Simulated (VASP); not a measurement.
The system is Ba2Ir.

```
Ba Ir
1.0
     5.40300    0.00000    0.00000
    -2.70150    4.67913    0.00000
     0.00000    0.00000    3.32502
Ba Ir
2 1
Direct
  0.33333 0.66667 0.50000
  0.66667 0.33333 0.50000
  0.00000 0.00000 0.00000
```

```yaml
Program: VASP 6.6.1
Task: relaxation of cell and atoms
Functional: PBE
Potentials_or_basis: VASP PAW PBE potentials, release 64 (Ba_sv, Ir)
Cutoff: 600 eV
k_mesh: 12 × 12 × 14
Occupations: gaussian, width 0.1 eV
Spin: no spin polarisation
```

At the start: pressure 2.5 GPa; volume 28.02 Å³/atom.

How do energy, volume and symmetry change on relaxing?

Over 7 steps the energy falls by 13.4 meV/atom and the volume is 29.66 Å³/atom (+5.9 %); space group P6/mmm (No. 191, to 0.1 Å) before and after.

The path:
```
step  energy change (eV)  largest force (eV/Å)  pressure (GPa)  volume (Å³)
   1              0.0000                0.0000            2.45        84.06
   2             -0.0362                0.0000           -0.39        89.38
   3             -0.0366                0.0000           -0.13        88.84
   4             -0.0401                0.0000            0.02        88.85
   5             -0.0402                0.0000            0.06        88.85
   6             -0.0402                0.0000            0.05        88.85
   7             -0.0403                0.0000            0.01        88.99
```

Final structure:
```
Ba Ir
1.0
     5.46045    0.00000    0.00000
    -2.73022    4.72889    0.00000
     0.00000    0.00000    3.44618
Ba Ir
2 1
Direct
  0.33333 0.66667 0.50000
  0.66667 0.33333 0.50000
  0.00000 0.00000 0.00000
```

Cost: the PBE cell relaxation behind this (3 atoms in its input) took 61 min of wall time on one MPI rank of Intel Xeon 8259CL. The command was `mpirun -np 1 vasp_std > vasp.out`. The host was shared, so the time is rough.
